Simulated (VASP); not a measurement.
# Ti in VASP: notebook, part 2 of 3

VASP 6.6.1. The steps go on from the part before.

### 3 Single point, PBE

Contents of INCAR:

```
SYSTEM = Ti
ALGO = Normal
EDIFF = 1E-7
ENCUT = 520
GGA = PE
ISIF = 2
ISMEAR = -1
ISYM = 0
LASPH = .True.
LCHARG = .False.
LREAL = Auto
LWAVE = .False.
NBANDS = 149
NELM = 100
PREC = Accurate
SIGMA = 0.181
```

Contents of KPOINTS:

```
Automatic mesh
0
Gamma
  1 1 1
  0.25 0.25 0.25
```

Contents of POSCAR:

```
Ti
1.0
    7.4036360000      0.0242520000     -0.1156530000
    0.0242520000      7.2584860000     -0.3764210000
   -0.1156530000     -0.3764210000      7.4221130000
Ti
22
Direct
    0.5975700030      0.0536364577      0.1510084329
    0.6343711449      0.8325592610      0.5774452256
    0.3097502786      0.4747294307      0.8656450900
    0.6077398999      0.3013277792      0.9613049608
    0.8831299026      0.8272981342      0.3716200513
    0.0627094435      0.9299453092      0.6475139194
    0.1581866740      0.5646738203      0.2032547669
    1.0006941710      0.5273168087      0.4709075978
    0.1205217386      0.8219523078      0.9803815720
    0.4931989728      0.7539156869      0.8700909886
    0.3411199683      0.6566759903      0.4806860500
    0.7842793348      0.5386149132      0.7557711964
    0.4166111499      0.1100778143      0.6413747581
    0.8595682922      0.1799094327      0.5482859585
    0.2126361866      0.1851812660      0.4130627128
    0.0361563496      0.3459085919      0.8430946616
    0.6051241026      0.5749591940      0.1897097407
    0.2620454732      0.1832521868      0.0147296756
    0.8129542613     -0.0089136741      0.8790715400
    0.5709213584      0.3626654889      0.4326760686
    0.8700855955      0.2127485614      0.1995764596
    0.3490132473      0.8672168504      0.2274889998
```

Potentials or basis: VASP PAW PBE potentials, release 64 (Ti_sv).

On the command line:

```bash
> cat potpaw_PBE.64/Ti_sv/POTCAR > POTCAR
> mpirun -np 1 vasp_std > vasp.out
```

OUTCAR:

```text
SYSTEM = Ti
   EDIFF = 1E-7
   ENCUT = 520
   GGA = PE
   ISIF = 2
   ISMEAR = -1
   ISYM = 0
   LASPH = .True.
   LREAL = Auto
   NELM = 100
   PREC = Accurate

 ion  position               nearest neighbor table
   1  0.598  0.054  0.151-  21 2.33   4 2.40  22 2.41  19 2.62  18 2.84  20 2.92
   2  0.634  0.833  0.577-   5 2.43  10 2.56  11 2.57  13 2.59  19 2.72  12 2.83
   3  0.310  0.475  0.866-  16 2.23  10 2.45  18 2.52   4 2.65   7 2.80
   4  0.608  0.301  0.961-   1 2.40  17 2.48   3 2.65  21 2.71  19 2.74  18 2.76  12 2.78
   5  0.883  0.827  0.372-   2 2.43   6 2.46   8 2.51  14 2.76
   6  0.063  0.930  0.648-   5 2.46  14 2.50  19 2.57   9 2.69  15 2.92
   7  0.158  0.565  0.203-   8 2.38  11 2.47  22 2.61   9 2.63   3 2.80
   8  0.001  0.527  0.471-   7 2.38   5 2.51  12 2.69  11 2.69  14 2.86
   9  0.121  0.822  0.980-  22 2.46   7 2.63   6 2.69  19 2.70  18 2.82
  10  0.493  0.754  0.870-   3 2.45   2 2.56  12 2.76  17 2.92
  11  0.341  0.657  0.481-   7 2.47  22 2.55   2 2.57   8 2.69  20 2.72
  12  0.784  0.539  0.756-  16 2.44   8 2.69  10 2.76   4 2.78   2 2.83
  13  0.417  0.110  0.641-  15 2.34   2 2.59  20 2.79
  14  0.860  0.180  0.548-   6 2.50  21 2.63  20 2.67  16 2.70   5 2.76  15 2.83   8 2.86
  15  0.213  0.185  0.413-  13 2.34  22 2.77  14 2.83   6 2.92
  16  0.036  0.346  0.843-   3 2.23  12 2.44  18 2.44  14 2.70
  17  0.605  0.575  0.190-   4 2.48  20 2.51  22 2.84  10 2.92
  18  0.262  0.183  0.015-  16 2.44   3 2.52   4 2.76   9 2.82   1 2.84
  19  0.813  0.991  0.879-   6 2.57   1 2.62   9 2.70   2 2.72   4 2.74  21 2.76
  20  0.571  0.363  0.433-  17 2.51  14 2.67  11 2.72  13 2.79   1 2.92
  21  0.870  0.213  0.200-   1 2.33  14 2.63   4 2.71  19 2.76
  22  0.349  0.867  0.227-   1 2.41   9 2.46  11 2.55   7 2.61  15 2.77  17 2.84

IMPORTANT INFORMATION: All symmetrisations will be switched off!
NOSYMM: (Re-)initialisation of all symmetry stuff for point group C_1.

----------------------------------------------------------------------------------------

                                     Primitive cell

  volume of cell :     397.7099

  direct lattice vectors                    reciprocal lattice vectors
     7.403636000  0.024252000 -0.115653000     0.135102507 -0.000343132  0.002087795
     0.024252000  7.258486000 -0.376421000    -0.000343132  0.138133954  0.007000276
    -0.115653000 -0.376421000  7.422113000     0.002087795  0.007000276  0.135120081

  length of vectors
     7.404578975  7.268280398  7.432552036     0.135119073  0.138311644  0.135317401

  position of ions in fractional coordinates (direct lattice)
     0.597570003  0.053636458  0.151008433
     0.634371145  0.832559261  0.577445226
     0.309750279  0.474729431  0.865645090
     0.607739900  0.301327779  0.961304961
     0.883129903  0.827298134  0.371620051
     0.062709443  0.929945309  0.647513919
[... 14 lines left out ...]
     0.870085596  0.212748561  0.199576460
     0.349013247  0.867216850  0.227489000

  ion indices of the primitive-cell ions
   primitive index   ion index
                 1           1
                 2           2
                 3           3
                 4           4
                 5           5
                 6           6
[... 14 lines left out ...]
                21          21
                22          22

----------------------------------------------------------------------------------------

 KPOINTS: Automatic mesh

Automatic generation of k-mesh.
 Grid dimensions read from file:
 generate k-points for:    1    1    1

 Generating k-lattice:

  Cartesian coordinates                     Fractional coordinates (reciprocal lattice)
     0.135102507 -0.000343132  0.002087795     1.000000000  0.000000000  0.000000000
    -0.000343132  0.138133954  0.007000276    -0.000000000  1.000000000  0.000000000
     0.002087795  0.007000276  0.135120081     0.000000000  0.000000000  1.000000000

  Length of vectors
     0.135119073  0.138311644  0.135317401

  Shift w.r.t. Gamma in fractional coordinates (k-lattice)
     0.250000000  0.250000000  0.250000000

 Subroutine IBZKPT returns following result:
 ===========================================

 Found      1 irreducible k-points:

 Following reciprocal coordinates:
            Coordinates               Weight
  0.250000  0.250000  0.250000      2.000000
   k-points           NKPTS =      1   k-points in BZ     NKDIM =      1   number of bands    NBANDS=    149
   number of dos      NEDOS =    301   number of ions     NIONS =     22
   total plane-waves  NPLWV = 169344
   dimension x,y,z NGX =    56 NGY =   54 NGZ =   56
   dimension x,y,z NGXF=   112 NGYF=  108 NGZF=  112
   ions per type =              22
   NGX,Y,Z   is equivalent  to a cutoff of  12.57, 12.35, 12.53 a.u.
   NGXF,Y,Z  is equivalent  to a cutoff of  25.15, 24.70, 25.05 a.u.
 SYSTEM =  Ti
   PREC   = accura    normal or accurate (medium, high low for compatibility)
   ISTART =      0    job   : 0-new  1-cont  2-samecut
   ICHARG =      2    charge: 1-file 2-atom 10-const
   ISPIN  =      1    spin polarized calculation?
   LNONCOLLINEAR =      F non collinear calculations
   LSORBIT =      F    spin-orbit coupling
   LASPH  =      T    aspherical Exc in radial PAW
   ENCUT  =  520.0 eV  38.22 Ry    6.18 a.u.  13.77 13.51 13.82*2*pi/ulx,y,z
   NELM   =    100;   NELMIN=  2; NELMDL= -5     # of ELM steps
   EDIFF  = 0.1E-06   stopping-criterion for ELM
   LREAL  =      T    real-space projection
   EDIFFG = 0.1E-05   stopping-criterion for IOM
   NSW    =      0    number of steps for IOM
   IBRION =     -1    ionic relax: 0-MD 1-quasi-New 2-CG
   NFREE  =      0    steps in history (QN), initial steepest desc. (CG)
   ISIF   =      2    stress and relaxation
   ISYM   =      0    0-nonsym 1-usesym 2-fastsym
   POTIM  = 0.5000    time-step for ionic-motion
   TEBEG  =    0.0;   TEEND  =   0.0 temperature during run
   PSTRESS=    0.0 pullay stress
   NELECT =     264.0000    total number of electrons
   NUPDOWN=      -1.0000    fix difference up-down
   EMIN   =  10.00;   EMAX   =-10.00  energy-range for DOS
   EFERMI =   0.00;   METHOD = LEGACY
   ISMEAR =    -1;   SIGMA  =   0.18  broadening in eV -4-tet -1-fermi 0-gaus
   EFERMI_NEDOS =   21; number of points for ismear=-14 and -15
   IALGO  =     38    algorithm
   IMIX   =      4    mixing-type and parameters
     AMIX     =   0.40;   BMIX     =  1.00
     AMIX_MAG =   1.60;   BMIX_MAG =  1.00
  volume/ion in A,a.u.               =      18.08       121.99
  Fermi-wavevector in a.u.,A,eV,Ry     =   1.428085  2.698689 27.748077  2.039426
  Thomas-Fermi vector in A             =   2.548185
   LORBIT       =      0    0 simple, 1 ext, 2 COOP (PROOUT), +10 PAW based schemes
   GGA     = PE    functional components
   LHFCALC =     F    Hartree Fock is set to
   AEXX    =    0.0000 exact exchange contribution
   IVDW    =     0    specifies the selected vdW correction
   LEPSILON=     F    determine dielectric tensor
   LRPA    =     F    only Hartree local field effects (RPA)
 non-spin polarized calculation
  energy-cutoff  :      520.00
  volume of cell :      397.71
 maximum number of plane-waves:     10712
 NGX is ok and might be reduce to    56

 number of electron     264.0000004 magnetization

 Free energy of the ion-electron system (eV)
  ---------------------------------------------------
  ext. energy  EPLUGINS =         0.00000000
  ---------------------------------------------------
  free energy    TOTEN  =      -162.13661838 eV

  energy without entropy =     -158.37511901  energy(sigma->0) =     -160.25586869

 E-fermi :   7.6360     XC(G=0): -11.1825

 val. band max:        7.5858396656   @ k =   0.2500   0.2500   0.2500
 cond. band min:       7.6695776292   @ k =   0.2500   0.2500   0.2500
 fundamental gap:      0.0837379636
 Fermi energy:         7.6360493047

 k-point     1 :       0.2500    0.2500    0.2500
  band No.  band energies     occupation
      1     -49.0631      2.00000
      2     -49.0268      2.00000
      3     -49.0140      2.00000
      4     -48.9417      2.00000
      5     -48.9259      2.00000
      6     -48.9137      2.00000
[... 136 lines left out ...]
    143       8.2688      0.05887
    144       8.2917      0.05205
 [bands above 144 left out]

------------------------ aborting loop because EDIFF is reached ----------------------------------------

  FORCE on cell =-STRESS in cart. coord.  units (eV):
  Direction    XX          YY          ZZ          XY          YZ          ZX
  --------------------------------------------------------------------------------------
  -------------------------------------------------------------------------------------
  Total       12.5435293      6.9294259      8.8973444      0.9530498     -7.3932592      1.5196765
  in kB       50.5316966     27.9152413     35.8430149      3.8393678    -29.7837970      6.1220277
  external PRESSURE =      38.0966510 kB  Pullay stress =       0.0000000 kB

 VOLUME and BASIS-vectors are now :
 -----------------------------------------------------------------------------
  energy-cutoff  :      520.00
  volume of cell :      397.71
      direct lattice vectors                 reciprocal lattice vectors
     7.403636000  0.024252000 -0.115653000     0.135102507 -0.000343132  0.002087795
     0.024252000  7.258486000 -0.376421000    -0.000343132  0.138133954  0.007000276
    -0.115653000 -0.376421000  7.422113000     0.002087795  0.007000276  0.135120081

 POSITION                                       TOTAL-FORCE (eV/Angst)
 -----------------------------------------------------------------------------------
      4.40803      0.34697      1.03150        -0.901339     -1.785229      1.943496
      4.65006      5.84114      3.89910         0.741078     -0.240335     -1.509444
      2.20468      3.12748      6.21039         1.326295      1.229086     -1.190020
      4.39562      1.84007      6.95120         0.537819      0.167769     -2.010106
      6.51546      5.88646      2.34466         0.619149      1.093311     -3.295804
      0.41194      6.50778      4.44862         1.871965     -1.138645      0.995231
[... 14 lines left out ...]
      6.42387      1.49021      1.30057         2.441694      1.173160      0.056464
      2.57869      6.21751      1.32165         0.343394      0.326902      0.782403
 -----------------------------------------------------------------------------------
    total drift:                               -0.001763      0.003967     -0.007687

  FREE ENERGIE OF THE ION-ELECTRON SYSTEM (eV)
  ---------------------------------------------------
  free  energy   TOTEN  =      -162.1366183754 eV

  energy  without entropy=     -158.3751190089  energy(sigma->0) =     -160.25586869
```

It took 2.8 min on 1 thread of Intel Xeon 6975P-C (Granite Rapids), shared host; peak memory 0.43 GiB.

Results:

```yaml
Free_energy: -162.1366 eV
Pressure: 3.8 GPa
Largest_force: 3.527 eV/Å
```

Forces in eV/Å, atoms in the order of the input:
```
Ti  -0.901 -1.785  1.943
Ti   0.741 -0.240 -1.509
Ti   1.326  1.229 -1.190
Ti   0.538  0.168 -2.010
Ti   0.619  1.093 -3.296
Ti   1.872 -1.139  0.995
Ti  -0.135 -1.303 -1.213
Ti  -1.236 -1.816  1.778
Ti  -1.234 -0.023 -0.966
Ti  -0.347  1.193  0.247
Ti  -0.159 -0.039  2.132
Ti  -0.664  1.302  0.292
Ti   0.312 -0.330  1.627
Ti  -1.501  0.261  0.314
Ti  -1.119  1.286 -0.769
Ti  -1.319 -1.228 -0.259
Ti   0.202  1.268  0.168
Ti   0.043 -1.264  1.006
Ti   0.015  0.220 -0.261
Ti   0.162 -0.354  0.131
Ti   2.442  1.173  0.056
Ti   0.343  0.327  0.782
```

Stress tensor (GPa, compression positive):
```
 5.05  0.38  0.61
 0.38  2.79 -2.98
 0.61 -2.98  3.58
```

Caveat: the k points lie up to 0.87 Å⁻¹ apart, too coarse for converged energies, forces and pressures; the atoms stand as in a frame of molecular dynamics.

(Part 2 of 3 ends here.)
